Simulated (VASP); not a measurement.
# GaSbAs2 (P-4m2) in VASP: further runs, part 2 of 3

VASP 6.6.1. Earlier steps stand in the parts before.

## Step 3: Single point, PBE

This run uses another cell than the first one, of 28.95 Å³/atom, 1.020 times its volume.

INCAR reads:

```
PREC     = Accurate       # precision mode
ENCUT    = 520            # plane-wave cutoff, eV
EDIFF    = 1E-6           # SCF threshold, eV
ISMEAR   = 0              # smearing method
SIGMA    = 0.1            # smearing width, eV
LREAL    = F              # projectors in reciprocal space
LASPH    = T              # aspherical terms in the spheres
NELM     = 80             # most SCF steps
ALGO     = Normal         # electronic algorithm
ISIF     = 2              # what is computed and relaxed
LWAVE    = F              # write WAVECAR
LCHARG   = F              # write CHGCAR
GGA      = PE             # functional
NBANDS   = 22             # bands
```

KPOINTS reads:

```
Automatic mesh
0
Gamma
  10 10 6
```

POSCAR reads:

```
GaSbAs2
1.0
    4.1948562384      0.0000000000      0.0000000000
    0.0000000000      4.1948562384      0.0000000000
    0.0000000000      0.0000000000      6.5813980463
Ga Sb As
1 1 2
Direct
    0.5000000000      0.5000000000      0.0000000000
    0.0000000000      0.0000000000      0.5000000000
    0.5000000000      0.0000000000      0.7873835064
    0.0000000000      0.5000000000      0.2126164936
```

Potentials or basis: VASP PAW PBE potentials, release 64 (Ga_d, Sb, As).

The run is started by

```sh
$ cat potpaw_PBE.64/Ga_d/POTCAR potpaw_PBE.64/Sb/POTCAR potpaw_PBE.64/As/POTCAR > POTCAR
$ mpirun -np 1 vasp_std > vasp.out
```

OUTCAR:

```text
PREC = Accurate
   ENCUT = 520
   EDIFF = 1E-6
   ISMEAR = 0
   LREAL = F
   LASPH = T
   NELM = 80
   ISIF = 2
   GGA = PE

 ion  position               nearest neighbor table
   1  0.500  0.500  0.000-   3 2.52   4 2.52   3 2.52   4 2.52
   2  0.000  0.000  0.500-   3 2.82   4 2.82   4 2.82   3 2.82
   3  0.500  0.000  0.787-   1 2.52   1 2.52   2 2.82   2 2.82
   4  0.000  0.500  0.213-   1 2.52   1 2.52   2 2.82   2 2.82

  LATTYP: Found a simple tetragonal cell.
[... 800 lines left out ...]
  Direction    XX          YY          ZZ          XY          YZ          ZX
  --------------------------------------------------------------------------------------
  -------------------------------------------------------------------------------------
  Total        0.0569053      0.0569053      0.0540843      0.0000000      0.0000000      0.0000000
  in kB        0.7872468      0.7872468      0.7482207      0.0000000      0.0000000      0.0000000
  external PRESSURE =       0.7742381 kB  Pullay stress =       0.0000000 kB

 VOLUME and BASIS-vectors are now :
 -----------------------------------------------------------------------------
  energy-cutoff  :      520.00
  volume of cell :      115.81
      direct lattice vectors                 reciprocal lattice vectors
     4.194856238  0.000000000  0.000000000     0.238387192  0.000000000  0.000000000
     0.000000000  4.194856238  0.000000000     0.000000000  0.238387192  0.000000000
     0.000000000  0.000000000  6.581398046     0.000000000  0.000000000  0.151943401

 POSITION                                       TOTAL-FORCE (eV/Angst)
 -----------------------------------------------------------------------------------
      2.09743      2.09743      0.00000        -0.000000      0.000000      0.000000
      0.00000      0.00000      3.29070         0.000000     -0.000000      0.000000
      2.09743      0.00000      5.18208         0.000000     -0.000000     -0.010043
      0.00000      2.09743      1.39931         0.000000     -0.000000      0.010043
 -----------------------------------------------------------------------------------
    total drift:                                0.000000     -0.000000     -0.000000

  FREE ENERGIE OF THE ION-ELECTRON SYSTEM (eV)
  ---------------------------------------------------
  free  energy   TOTEN  =       -16.0576040340 eV

  energy  without entropy=      -16.0481234677  energy(sigma->0) =      -16.05286375
```

stdout:

```text
POSCAR found type information on POSCAR GaSbAs
 POSCAR found :  3 types and       4 ions
 scaLAPACK will be used
 LDA part: xc-table for (Slater+PW92), standard interpolation
 POSCAR, INCAR and KPOINTS ok, starting setup
 FFT: planning ... GRIDC
 FFT: planning ... GRID_SOFT
 FFT: planning ... GRID
 WAVECAR not read
 entering main loop
```

Wall time 2.5 min (1 thread of Intel Xeon Platinum 8488C (Sapphire Rapids), shared host); peak memory 0.38 GiB.

Results:

```
Free energy            : -16.0576 eV
Pressure               : 0.1 GPa
Largest force          : 0.010 eV/Å
Band gap on the k mesh : zero (band 14 reaches 4.48 eV, above the bottom of band 15 at 3.14 eV)
```

Forces in eV/Å, atoms in the order of the input:
```
Ga   0.000  0.000  0.000
Sb   0.000  0.000  0.000
As   0.000  0.000 -0.010
As   0.000  0.000  0.010
```

Caveat: spin-orbit coupling is left out, which moves the levels of the heavy elements.

## Step 4: Single point, PBE

This run uses another cell than the first one, of 28.95 Å³/atom, 1.020 times its volume.

INCAR reads:

```
SYSTEM = GaSbAs2
ALGO     = Normal         ! electronic algorithm
EDIFF    = 1E-6           ! SCF threshold, eV
ENCUT    = 520            ! plane-wave cutoff, eV
GGA      = PE             ! functional
ISIF     = 2              ! what is computed and relaxed
ISMEAR   = -1             ! smearing method
LASPH    = .True.         ! aspherical terms in the spheres
LCHARG   = .False.        ! write CHGCAR
LREAL    = .False.        ! projectors in reciprocal space
LWAVE    = .False.        ! write WAVECAR
NBANDS   = 22             ! bands
NELM     = 100            ! most SCF steps
PREC     = Accurate       ! precision mode
SIGMA    = 0.15           ! smearing width, eV
```

KPOINTS reads:

```
k-points
0
Gamma
  10 10 6
  0 0 0
```

POSCAR reads:

```
GaSbAs2
1.0
    4.1886048991      0.0000000000      0.0000000000
    0.0000000000      4.1886048991      0.0000000000
    0.0000000000      0.0000000000      6.6004982190
Ga Sb As
1 1 2
Direct
    0.5000000000      0.5000000000      0.0000000000
    0.0000000000      0.0000000000      0.5000000000
    0.5000000000      0.0000000000      0.7863893365
    0.0000000000      0.5000000000      0.2136106635
```

The run is started by

```sh
$ cat potpaw_PBE.64/Ga_d/POTCAR potpaw_PBE.64/Sb/POTCAR potpaw_PBE.64/As/POTCAR > POTCAR
$ mpirun -np 1 vasp_std > vasp.out
```

Wall time 2.6 min (1 thread of Intel Xeon Platinum 8488C (Sapphire Rapids), shared host); peak memory 0.38 GiB.

Results (log left out):

```
Free energy            : -16.1235 eV
Pressure               : 0.1 GPa
Largest force          : 0.007 eV/Å
Band gap on the k mesh : zero (band 14 reaches 4.46 eV, above the bottom of band 15 at 3.12 eV)
```

Forces on the atoms (eV/Å):
```
Ga   0.000  0.000  0.000
Sb   0.000  0.000  0.000
As   0.000  0.000 -0.007
As   0.000  0.000  0.007
```

Levels at points of the mesh, in eV from the Fermi level:
```csv
k point,band 11,band 12,band 13,band 14,band 15,band 16,band 17,band 18
"(0.00, 0.00, 0.00)",-3.08,-2.19,-1.11,-1.11,0.72,0.80,1.16,1.16
"(0.50, 0.00, 0.00)",-4.13,-2.07,-1.89,0.15,1.22,1.83,2.01,2.08
"(0.50, 0.50, 0.00)",-3.77,-3.77,-3.21,-1.26,-0.34,-0.34,1.08,4.85
"(0.00, 0.00, 0.50)",-2.44,-2.37,-2.37,0.11,0.33,1.19,1.69,2.55
"(0.50, 0.00, 0.50)",-2.58,-2.03,-2.01,-1.87,-0.92,1.78,2.42,2.42
"(0.50, 0.50, 0.50)",-4.09,-4.09,-3.53,0.41,1.24,1.24,2.49,2.86
```

Caveat: spin-orbit coupling is left out, which moves the levels of the heavy elements.

## Step 5: Single point, PBE (volume scaled by 1.02, then relaxed in part)

INCAR reads:

```
SYSTEM = GaSbAs2
PREC = Accurate
ENCUT = 520
EDIFF = 1E-7
ISMEAR = -1
SIGMA = 0.15
LREAL = .False.
LASPH = .True.
NELM = 80
ALGO = Normal
ISIF = 2
LWAVE = .False.
LCHARG = .True.
GGA = PE
LELF = .True.
LVHAR = .True.
NBANDS = 22
```

KPOINTS reads:

```
Automatic mesh
0
Gamma
  10 10 6
  0 0 0
```

POSCAR reads:

```
GaSbAs2
1.0
    4.2331686452      0.0000000000      0.0000000000
    0.0000000000      4.2331686452      0.0000000000
    0.0000000000      0.0000000000      6.5915043243
Ga Sb As
1 1 2
Direct
    0.5000000000      0.5000000000      0.0000000000
    0.0000000000      0.0000000000      0.5000000000
    0.5000000000      0.0000000000      0.7860650185
    0.0000000000      0.5000000000      0.2139349815
```

The run is started by

```sh
$ cat potpaw_PBE.64/Ga_d/POTCAR potpaw_PBE.64/Sb/POTCAR potpaw_PBE.64/As/POTCAR > POTCAR
$ mpirun -np 1 vasp_std > vasp.out
```

Wall time 3.2 min (1 thread of Intel Xeon Platinum 8488C (Sapphire Rapids), shared host); peak memory 0.38 GiB.

Results (log left out):

```
Free energy            : -16.1191 eV
Pressure               : -0.7 GPa
Largest force          : 0.008 eV/Å
Band gap on the k mesh : zero (band 14 reaches 4.32 eV, above the bottom of band 15 at 2.97 eV)
```

Forces in eV/Å, atoms in the order of the input:
```
Ga   0.000  0.000  0.000
Sb   0.000  0.000  0.000
As   0.000  0.000 -0.008
As   0.000  0.000  0.008
```

Levels at points of the mesh, in eV from the Fermi level:
| k point | band 12 | band 13 | band 14 | band 15 | band 16 | band 17 |
| --- | --- | --- | --- | --- | --- | --- |
| (0.00, 0.00, 0.00) | -2.13 | -1.14 | -1.14 | 0.69 | 0.72 | 1.15 |
| (0.50, 0.00, 0.00) | -2.11 | -1.90 | 0.09 | 1.12 | 1.83 | 2.02 |
| (0.50, 0.50, 0.00) | -3.69 | -3.13 | -1.21 | -0.30 | -0.30 | 1.10 |
| (0.00, 0.00, 0.50) | -2.37 | -2.37 | 0.04 | 0.27 | 1.10 | 1.67 |
| (0.50, 0.00, 0.50) | -2.07 | -1.98 | -1.88 | -0.91 | 1.74 | 2.38 |
| (0.50, 0.50, 0.50) | -4.02 | -3.45 | 0.44 | 1.28 | 1.28 | 2.53 |

Caveat: the cell differs from its parent crystal (volume scaled by 1.02, then relaxed in part); spin-orbit coupling is left out, which moves the levels of the heavy elements.

(Part 2 of 3 ends here.)
